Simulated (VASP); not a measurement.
# LiH (F-43m) in VASP: settings compared

The runs below take LiH through single point, with r2SCAN, PBE.

Everything below comes from runs of VASP 6.6.1. Logs are shortened: lines on timing, memory, paths and dates and some standing lists are left out, and cuts for length are marked.

## 1. The cell of the first run

The structure is cubic, space group F-43m (No. 216). The conventional cell has a = 4.285 Å, b = 4.285 Å, c = 4.285 Å, α = 90.00°, β = 90.00°, γ = 90.00°. Within 2.5 Å of Li (site symmetry -43m) lie 4 H at 1.86 Å. Within 2.5 Å of H (site symmetry -43m) lie 4 Li at 1.86 Å.

## 2. Single point, r2SCAN

POSCAR

```
LiH
1.0
    0.0000000000      2.1424227389      2.1424227389
    2.1424227389      0.0000000000      2.1424227389
    2.1424227389      2.1424227389      0.0000000000
Li H
1 1
Direct
    0.7500000000      0.7500000000      0.7500000000
    0.5000000000      0.5000000000      0.5000000000
```

INCAR.step1

```
SYSTEM = LiH
PREC     = Accurate       ! precision mode
ENCUT    = 830            ! plane-wave cutoff, eV
ISMEAR   = -5             ! smearing method
SIGMA    = 0.02           ! smearing width, eV
LREAL    = .False.        ! projectors in reciprocal space
LASPH    = .True.         ! aspherical terms in the spheres
NELM     = 120            ! most SCF steps
NBANDS   = 9              ! bands
GGA      = PE             ! functional
ALGO     = Normal         ! electronic algorithm
EDIFF    = 1E-5           ! SCF threshold, eV
LWAVE    = .True.         ! write WAVECAR
LCHARG   = .False.        ! write CHGCAR
GGA_COMPAT= .False.
```

INCAR.step2

```
SYSTEM = LiH
PREC     = Accurate       ! precision mode
ENCUT    = 830            ! plane-wave cutoff, eV
EDIFF    = 1E-6           ! SCF threshold, eV
ISMEAR   = -5             ! smearing method
SIGMA    = 0.02           ! smearing width, eV
LREAL    = .False.        ! projectors in reciprocal space
LASPH    = .True.         ! aspherical terms in the spheres
NELM     = 120            ! most SCF steps
ALGO     = Normal         ! electronic algorithm
ISIF     = 2              ! what is computed and relaxed
LWAVE    = .False.        ! write WAVECAR
LCHARG   = .False.        ! write CHGCAR
METAGGA  = R2SCAN         ! meta-GGA
LMIXTAU  = .True.       
NBANDS   = 9              ! bands
ISTART   = 1            
GGA_COMPAT= .False.
```

KPOINTS

```
Automatic mesh
0
Gamma
  12 12 12
  0 0 0
```

Potentials or basis: VASP PAW PBE potentials, release 64 (Li_sv, H).

Started as:

```console
$ cat potpaw_PBE.64/Li_sv/POTCAR potpaw_PBE.64/H/POTCAR > POTCAR
$ cp INCAR.step1 INCAR
$ mpirun -np 1 vasp_std > vasp.out
$ cp INCAR.step2 INCAR
$ mpirun -np 1 vasp_std > vasp.out
```

OUTCAR:

```text
SYSTEM = LiH
   PREC = Accurate
   ENCUT = 830
   EDIFF = 1E-6
   ISMEAR = -5
   LREAL = .False.
   LASPH = .True.
   NELM = 120
   ISIF = 2
   METAGGA = R2SCAN
   ISTART = 1

 ion  position               nearest neighbor table
   1  0.750  0.750  0.750-
   2  0.500  0.500  0.500-

  LATTYP: Found a face centered cubic cell.
 ALAT       =     4.2848454778

  Lattice vectors:

 A1 = (   0.0000000000,   2.1424227389,   2.1424227389)
 A2 = (   2.1424227389,   0.0000000000,   2.1424227389)
 A3 = (   2.1424227389,   2.1424227389,   0.0000000000)

Analysis of symmetry for initial positions (statically):
=====================================================================
 Subroutine PRICEL returns:
 Original cell was already a primitive cell.

 Routine SETGRP: Setting up the symmetry group for a
 face centered cubic supercell.

 Subroutine GETGRP returns: Found 24 space group operations
 (whereof 24 operations were pure point group operations)
 out of a pool of 48 trial point group operations.

The static configuration has the point symmetry T_d .

Analysis of symmetry for dynamics (positions and initial velocities):
=====================================================================
 Subroutine PRICEL returns:
 Original cell was already a primitive cell.

 Routine SETGRP: Setting up the symmetry group for a
 face centered cubic supercell.

 Subroutine GETGRP returns: Found 24 space group operations
 (whereof 24 operations were pure point group operations)
 out of a pool of 48 trial point group operations.

The dynamic configuration has the point symmetry T_d .

 Subroutine INISYM returns: Found 24 space group operations
 (whereof 24 operations are pure point group operations),
 and found     1 'primitive' translations

----------------------------------------------------------------------------------------

                                     Primitive cell

  volume of cell :      19.6673

  direct lattice vectors                    reciprocal lattice vectors
     0.000000000  2.142422739  2.142422739    -0.233380645  0.233380645  0.233380645
     2.142422739  0.000000000  2.142422739     0.233380645 -0.233380645  0.233380645
     2.142422739  2.142422739  0.000000000     0.233380645  0.233380645 -0.233380645

  length of vectors
     3.029843294  3.029843294  3.029843294     0.404227134  0.404227134  0.404227134

  position of ions in fractional coordinates (direct lattice)
     0.750000000  0.750000000  0.750000000
     0.500000000  0.500000000  0.500000000

  ion indices of the primitive-cell ions
   primitive index   ion index
                 1           1
                 2           2

----------------------------------------------------------------------------------------

 KPOINTS: Automatic mesh

Automatic generation of k-mesh.
 Grid dimensions read from file:
 generate k-points for:   12   12   12

 Generating k-lattice:

  Cartesian coordinates                     Fractional coordinates (reciprocal lattice)
    -0.019448387  0.019448387  0.019448387     0.083333333  0.000000000  0.000000000
     0.019448387 -0.019448387  0.019448387     0.000000000  0.083333333  0.000000000
     0.019448387  0.019448387 -0.019448387     0.000000000  0.000000000  0.083333333

  Length of vectors
     0.033685595  0.033685595  0.033685595

  Shift w.r.t. Gamma in fractional coordinates (k-lattice)
     0.000000000  0.000000000  0.000000000

 TETIRR: Found    247 inequivalent tetrahedra from    10368

 Subroutine IBZKPT returns following result:
 ===========================================

 Found     72 irreducible k-points:

 Following reciprocal coordinates:
            Coordinates               Weight
  0.000000  0.000000  0.000000      1.000000
  0.083333  0.000000  0.000000      8.000000
  0.166667  0.000000  0.000000      8.000000
  0.250000  0.000000  0.000000      8.000000
  0.333333  0.000000  0.000000      8.000000
  0.416667  0.000000  0.000000      8.000000
[... 16 lines left out ...]
  0.500000  0.166667  0.000000     24.000000
 -0.416667  0.166667  0.000000     24.000000
 [... further k-points ...]
   k-points           NKPTS =     72   k-points in BZ     NKDIM =     72   number of bands    NBANDS=      9
   number of dos      NEDOS =    301   number of ions     NIONS =      2
   total plane-waves  NPLWV =  21952
   dimension x,y,z NGX =    28 NGY =   28 NGZ =   28
   dimension x,y,z NGXF=    56 NGYF=   56 NGZF=   56
   ions per type =               1   1
   NGX,Y,Z   is equivalent  to a cutoff of  15.36, 15.36, 15.36 a.u.
   NGXF,Y,Z  is equivalent  to a cutoff of  30.73, 30.73, 30.73 a.u.
 SYSTEM =  LiH
   PREC   = accura    normal or accurate (medium, high low for compatibility)
   ISTART =      1    job   : 0-new  1-cont  2-samecut
   ICHARG =      0    charge: 1-file 2-atom 10-const
   ISPIN  =      1    spin polarized calculation?
   LNONCOLLINEAR =      F non collinear calculations
   LSORBIT =      F    spin-orbit coupling
   LASPH  =      T    aspherical Exc in radial PAW
   ENCUT  =  830.0 eV  61.00 Ry    7.81 a.u.   7.12  7.12  7.12*2*pi/ulx,y,z
   NELM   =    120;   NELMIN=  2; NELMDL=  0     # of ELM steps
   EDIFF  = 0.1E-05   stopping-criterion for ELM
   LREAL  =      F    real-space projection
   EDIFFG = 0.1E-04   stopping-criterion for IOM
   NSW    =      0    number of steps for IOM
   IBRION =     -1    ionic relax: 0-MD 1-quasi-New 2-CG
   NFREE  =      0    steps in history (QN), initial steepest desc. (CG)
   ISIF   =      2    stress and relaxation
   ISYM   =      2    0-nonsym 1-usesym 2-fastsym
   POTIM  = 0.5000    time-step for ionic-motion
   TEBEG  =    0.0;   TEEND  =   0.0 temperature during run
   PSTRESS=    0.0 pullay stress
   NELECT =       4.0000    total number of electrons
   NUPDOWN=      -1.0000    fix difference up-down
   EMIN   =  10.00;   EMAX   =-10.00  energy-range for DOS
   EFERMI =   0.00;   METHOD = LEGACY
   ISMEAR =    -5;   SIGMA  =   0.02  broadening in eV -4-tet -1-fermi 0-gaus
   EFERMI_NEDOS =   21; number of points for ismear=-14 and -15
   IALGO  =     38    algorithm
   IMIX   =      4    mixing-type and parameters
     AMIX     =   0.40;   BMIX     =  1.00
     AMIX_MAG =   1.60;   BMIX_MAG =  1.00
  volume/ion in A,a.u.               =       9.83        66.36
  Fermi-wavevector in a.u.,A,eV,Ry     =   0.962749  1.819331 12.611040  0.926885
  Thomas-Fermi vector in A             =   2.092235
   LORBIT       =      0    0 simple, 1 ext, 2 COOP (PROOUT), +10 PAW based schemes
   METAGGA = R2SCAN    functional components
   LHFCALC =     F    Hartree Fock is set to
   AEXX    =    0.0000 exact exchange contribution
   IVDW    =     0    specifies the selected vdW correction
   LEPSILON=     F    determine dielectric tensor
   LRPA    =     F    only Hartree local field effects (RPA)
 non-spin polarized calculation
 Fermi weights with tetrahedron method with Bloechl corrections
  energy-cutoff  :      830.00
  volume of cell :       19.67
 maximum number of plane-waves:      1090
   NGX = 15   NGY = 15   NGZ = 15

 number of electron       4.0000000 magnetization

 Free energy of the ion-electron system (eV)
  ---------------------------------------------------
  ext. energy  EPLUGINS =         0.00000000
  ---------------------------------------------------
  free energy    TOTEN  =        -6.71063735 eV

  energy without entropy =       -6.71063735  energy(sigma->0) =       -6.71063735

 E-fermi :  -1.9302     XC(G=0):  -7.9715

 val. band max:       -1.9388190395   @ k =  -0.2500   0.5000   0.2500
 cond. band min:       2.8526503294   @ k =   0.5000   0.0000   0.0000
 fundamental gap:      4.7914693689
 Fermi energy:        -1.9301616255

 k-point     1 :       0.0000    0.0000    0.0000
  band No.  band energies     occupation
      1     -46.6553      2.00000
      2      -5.6329      2.00000
      3      12.2134      0.00000
      4      16.9565      0.00000
      5      16.9565      0.00000
      6      16.9565      0.00000
      7      18.6241      0.00000
      8      18.6241      0.00000
      9      18.6241      0.00000

 k-point     2 :       0.0833    0.0000    0.0000
  band No.  band energies     occupation
      1     -46.6538      2.00000
      2      -5.5218      2.00000
      3      11.4742      0.00000
      4      15.5993      0.00000
      5      16.3346      0.00000
      6      16.3346      0.00000
      7      19.4496      0.00000
      8      19.4496      0.00000
      9      21.0511      0.00000

 k-point     3 :       0.1667    0.0000    0.0000
  band No.  band energies     occupation
      1     -46.6496      2.00000
      2      -5.1927      2.00000
      3       9.4452      0.00000
      4      15.0946      0.00000
      5      15.5081      0.00000
      6      15.5081      0.00000
      7      20.4936      0.00000
      8      20.4936      0.00000
      9      23.1355      0.00000

 k-point     4 :       0.2500    0.0000    0.0000
  band No.  band energies     occupation
      1     -46.6439      2.00000
      2      -4.6635      2.00000
      3       7.1060      0.00000
      4      14.8979      0.00000
      5      14.8979      0.00000
      6      15.1918      0.00000
      7      20.0882      0.00000
      8      20.0882      0.00000
      9      22.2260      0.00000
[... 205 lines left out ...]
 k-point    22 :       0.4167    0.1667    0.0000
  band No.  band energies     occupation
      1     -46.6335      2.00000
      2      -3.4151      2.00000
      3       4.6946      0.00000
      4      11.8038      0.00000
      5      12.0003      0.00000
      6      14.7477      0.00000
      7      19.4365      0.00000
      8      22.4295      0.00000
      9      23.6401      0.00000

 k-point    23 :       0.5000    0.1667    0.0000
  band No.  band energies     occupation
      1     -46.6306      2.00000
      2      -2.8416      2.00000
      3       3.4537      0.00000
      4      11.0920      0.00000
      5      12.2386      0.00000
      6      14.8894      0.00000
      7      20.2585      0.00000
      8      21.4511      0.00000
      9      24.2293      0.00000

 k-point    24 :      -0.4167    0.1667    0.0000
  band No.  band energies     occupation
      1     -46.6302      2.00000
      2      -2.7334      2.00000
      3       3.2087      0.00000
      4      10.6181      0.00000
      5      12.7944      0.00000
      6      15.1882      0.00000
      7      20.4043      0.00000
      8      20.7874      0.00000
      9      25.2678      0.00000

 [... further k-points ...]

------------------------ aborting loop because EDIFF is reached ----------------------------------------

  FORCE on cell =-STRESS in cart. coord.  units (eV):
  Direction    XX          YY          ZZ          XY          YZ          ZX
  --------------------------------------------------------------------------------------
  -------------------------------------------------------------------------------------
  Total       -0.0074111     -0.0074111     -0.0074111      0.0000000     -0.0000000     -0.0000000
  in kB       -0.6037389     -0.6037389     -0.6037389      0.0000000     -0.0000000     -0.0000000
  external PRESSURE =      -0.6037389 kB  Pullay stress =       0.0000000 kB

 VOLUME and BASIS-vectors are now :
 -----------------------------------------------------------------------------
  energy-cutoff  :      830.00
  volume of cell :       19.67
      direct lattice vectors                 reciprocal lattice vectors
     0.000000000  2.142422739  2.142422739    -0.233380645  0.233380645  0.233380645
     2.142422739  0.000000000  2.142422739     0.233380645 -0.233380645  0.233380645
     2.142422739  2.142422739  0.000000000     0.233380645  0.233380645 -0.233380645

 POSITION                                       TOTAL-FORCE (eV/Angst)
 -----------------------------------------------------------------------------------
      3.21363      3.21363      3.21363         0.000000      0.000000      0.000000
      2.14242      2.14242      2.14242        -0.000000     -0.000000     -0.000000
 -----------------------------------------------------------------------------------
    total drift:                                0.000000      0.000000      0.000000

  FREE ENERGIE OF THE ION-ELECTRON SYSTEM (eV)
  ---------------------------------------------------
  free  energy   TOTEN  =        -6.7106373524 eV

  energy  without entropy=       -6.7106373524  energy(sigma->0) =       -6.71063735
```

It took 2.8 min on 1 thread of Intel Xeon 8259CL, shared host; peak memory 0.17 GiB.

What came out:

```
Free energy            : -6.7106 eV
Pressure               : -0.1 GPa
Band gap on the k mesh : 4.79 eV (least direct gap 5.85 eV)
```

Caveat: the PAW data sets were made with another functional, which shifts forces and pressure a little. A k mesh can miss the band edges.

## 3. Single point, PBE

This run uses another cell than the first one, of 9.39 Å³/atom.

INCAR

```
PREC = Accurate ; ENCUT = 520
EDIFF = 1E-7 ; ISMEAR = 0
SIGMA = 0.1 ; LREAL = F
LASPH = T ; NELM = 80
ALGO = Normal ; ISIF = 2
LWAVE = F ; LCHARG = F
GGA = PE ; NBANDS = 9
```

KPOINTS

```
Automatic mesh
0
Gamma
  8 8 8
```

POSCAR

```
LiH
1.0
    0.0000000000      2.1099375800      2.1099375800
    2.1099375800      0.0000000000      2.1099375800
    2.1099375800      2.1099375800      0.0000000000
Li H
1 1
Direct
    0.2500000000      0.2500000000      0.2500000000
    0.5000000000      0.5000000000      0.5000000000
```

Potentials or basis: VASP PAW PBE potentials, release 64 (Li_sv, H).

Started as:

```console
$ cat potpaw_PBE.64/Li_sv/POTCAR potpaw_PBE.64/H/POTCAR > POTCAR
$ mpirun -np 1 vasp_std > vasp.out
```

Run time: 4.5 s. Hardware: 1 thread of Intel Xeon Platinum 8375C at 2.90GHz (Ice Lake), shared host; peak memory 0.13 GiB.

Results (log left out):

| Property | Result |
| --- | --- |
| Free energy | -6.0265 eV |
| Band gap on the k mesh | 4.28 eV (least direct gap 5.40 eV) |

Levels at points of the mesh, in eV from the valence-band top:
```tsv
k point	band 1	band 2	band 3	band 4	band 5	band 6
(0.00, 0.00, 0.00)	-43.26	-3.82	13.53	17.77	17.77	17.77
(0.50, 0.00, 0.00)	-43.23	-1.12	4.28	15.48	15.48	16.58
(0.50, 0.50, 0.00)	-43.22	-0.38	7.34	10.20	10.99	10.99
```

Caveat: the cutoff is under 1.25 times the usual one of these potentials, so pressure, stress and relaxed cells hold a basis-set (Pulay) error.

[end of part 1 of 2]
